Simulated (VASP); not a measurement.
Set up this calculation in VASP 6.6.1, as the native input.

```yaml
Task: single point
Functional: PBE
Potentials_or_basis: VASP PAW PBE potentials, release 64 (Si)
Cutoff: 520 eV
k_mesh: 8 × 8 × 8
Occupations: gaussian, width 0.01 eV
Spin: no spin polarisation
Dipole_correction: no
Further_INCAR_settings: ALGO = Normal; EDIFF = 1e-06; NBANDS = 11
```

The structure of Si lies in POSCAR:

```
Si
1.0
    0.0000000000      2.7221188977      2.7221188977
    2.7221188977      0.0000000000      2.7221188977
    2.7221188977      2.7221188977      0.0000000000
Si
2
Direct
    0.0000000000      0.0000000000      0.0000000000
    0.2500000000      0.2500000000      0.2500000000
```

One way to write it, as run:

INCAR

```
SYSTEM = Si
ALGO = Normal
EDIFF = 1E-6
ENCUT = 520
GGA = PE
ISIF = 2
ISMEAR = 0
LASPH = .TRUE.
LCHARG = .TRUE.
LELF = .TRUE.
LREAL = .FALSE.
LVHAR = .TRUE.
LWAVE = .FALSE.
NBANDS = 11
NELM = 80
PREC = Accurate
SIGMA = 0.01
```

KPOINTS

```
k-points
0
G
  8 8 8
  0 0 0
```

Potentials or basis: VASP PAW PBE potentials, release 64 (Si).

Command:

```console
$ cat potpaw_PBE.64/Si/POTCAR > POTCAR
$ mpirun -np 1 vasp_std > vasp.out
```

It gave:

| Item | Value |
| --- | --- |
| Pressure | 1.2 GPa |
| Band gap on the k mesh | 0.63 eV, indirect (least direct gap 2.56 eV) |

Run time: 15 s on 1 thread of Intel Xeon 8259CL, on a shared host, peak memory 0.16 GiB.
